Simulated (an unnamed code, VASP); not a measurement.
**Li2O in VASP and in the unnamed code**

INCAR

```
SYSTEM = Li2O
ALGO = Normal ; EDIFF = 1E-6
ENCUT = 750 ; GGA = PE
GGA_COMPAT = .False. ; ISIF = 2
ISMEAR = 0 ; LASPH = .True.
LCHARG = .False. ; LREAL = .False.
LWAVE = .False. ; NBANDS = 13
NELM = 120 ; PREC = Accurate
SIGMA = 0.017
```

File KPOINTS:

```
k-points
0
Gamma
  10 10 10
  0 0 0
```

POSCAR

```
Li2O
1.0
    0.0000000000      2.3268543819      2.3268543819
    2.3268543819      0.0000000000      2.3268543819
    2.3268543819      2.3268543819      0.0000000000
O Li
1 2
Direct
    0.0000000000      0.0000000000      0.0000000000
    0.2500000000      0.2500000000      0.2500000000
    0.7500000000      0.7500000000      0.7500000000
```

input.yaml

```yaml
crystal:
  lattice:
    - [0.0, 2.3268543819, 2.3268543819]
    - [2.3268543819, 0.0, 2.3268543819]
    - [2.3268543819, 2.3268543819, 0.0]
  atoms:
    - { symbol: O, position: [0.0, 0.0, 0.0] }
    - { symbol: Li, position: [0.25, 0.25, 0.25] }
    - { symbol: Li, position: [0.75, 0.75, 0.75] }
hamiltonian:
  xc: pbe
  pseudopotentials: { kind: paw }
kpoints:
  mp_grid: { grid: [10, 10, 10] }
scf:
  occupations: { method: gaussian, width: 0.017 }
output:
  forces: true
  stress: true
  eigenvalues: true
  write_density: true
  write_potential: true
  elf: true
  volumetric_format: npy
```

Alike in both runs: task single point; functional PBE; k mesh 10 × 10 × 10; occupations gaussian, width 0.017 eV; no spin polarisation.

|  | VASP | unnamed code |
| --- | --- | --- |
| version | VASP 6.6.1 | unnamed code |
| potentials or method | VASP PAW PBE potentials, release 64 (O, Li_sv) | unnamed-code PAW |
| plane-wave cutoff (eV) | 750 | 420 |
| valence electrons in the cell | 12 | 12 |

```csv
,VASP,unnamed code,unnamed code less VASP
gap on the k mesh at the Fermi level (eV),4.94,4.95,+0.012
least direct gap on the mesh (eV),5.11,5.11,-0.001
pressure (GPa),-1.7,-1.4,+0.35
```

With one functional, cell and mesh, what is left measures potentials, basis and numerics.

How long it took:

- unnamed code: 0.36 s of wall time on 2 threads of an Intel Xeon 6975P-C (Granite Rapids), started by `dft run input.yaml --threads 2 --pin off --max-ram 5632MiB --backend cpu --events-out ev --progress --plain --runs-dir out`.

Each time is that of a single run on a host shared with other jobs, which can slow it. A run may also have computed things that aren't shown. The unnamed code was a development build. These times show the scale of the cost.
